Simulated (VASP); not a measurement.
Runs of VASP 6.6.1 on CaO. The structure is that of space group Pm-3m (No. 221), or close to it. The cells are those of the table. 

| task | level | potentials or basis | cell | k mesh | cutoff (eV) | gap on the mesh (eV) | pressure (GPa) | relaxed volume (Å³/atom) |
| --- | --- | --- | --- | --- | --- | --- | --- | --- |
| relaxation of cell and atoms | PBEsol | VASP PAW PBE potentials, release 64 (Ca_sv, O) | relaxed from a = 3.028 Å, 2 atoms | 8 × 8 × 8 | 600 | 2.68 | 0.0 | (b) |
| single point | r2SCAN+rVV10 | VASP PAW PBE potentials, release 64 (Ca_sv, O) | a = 2.892 Å, 2 atoms | 8 × 8 × 8 | 660 | 3.26 | 1.0 | - |
| single point | r2SCAN+rVV10 | VASP PAW PBE potentials, release 64 (Ca_sv, O_h) | a = 2.892 Å, 2 atoms | 10 × 10 × 10 | 1480 | 3.26 | (a) | - |
| relaxation of cell and atoms | r2SCAN+rVV10 | VASP PAW PBE potentials, release 64 (Ca_sv, O) | relaxed from a = 2.888 Å, 2 atoms | 8 × 8 × 8 | 660 | 3.26 | 0.0 | 12.19 |
| single point | PBEsol | VASP PAW PBE potentials, release 64 (Ca_sv, O) | a = 2.888 Å, 2 atoms | 8 × 8 × 8 | 600 | 2.68 | 0.6 | - |

Alike in all rows: no spin polarisation; smearing fermi-dirac 0.03 eV.

Task: Estimate the missing entries.

Result: (a) 1.1; (b) 12.10.

Caveats: the PAW data sets were made with another functional, which shifts forces and pressure a little.

A k mesh can miss the band edges.

Run times: 5 timed runs behind this (inputs of 2 atoms) needed 8.5 s to 4.8 min of wall time each (median 51 s), on one MPI rank of Intel Xeon Platinum 8259CL (Skylake/Cascade Lake) or Intel Xeon Platinum 8375C (Ice Lake). For example: PBEsol single point, 8.5 s; PBEsol cell relaxation, 21 s. Launch command: `mpirun -np 1 vasp_std > vasp.out`. This isn't a like-for-like benchmark. The hosts were shared with other jobs, which can slow a run.
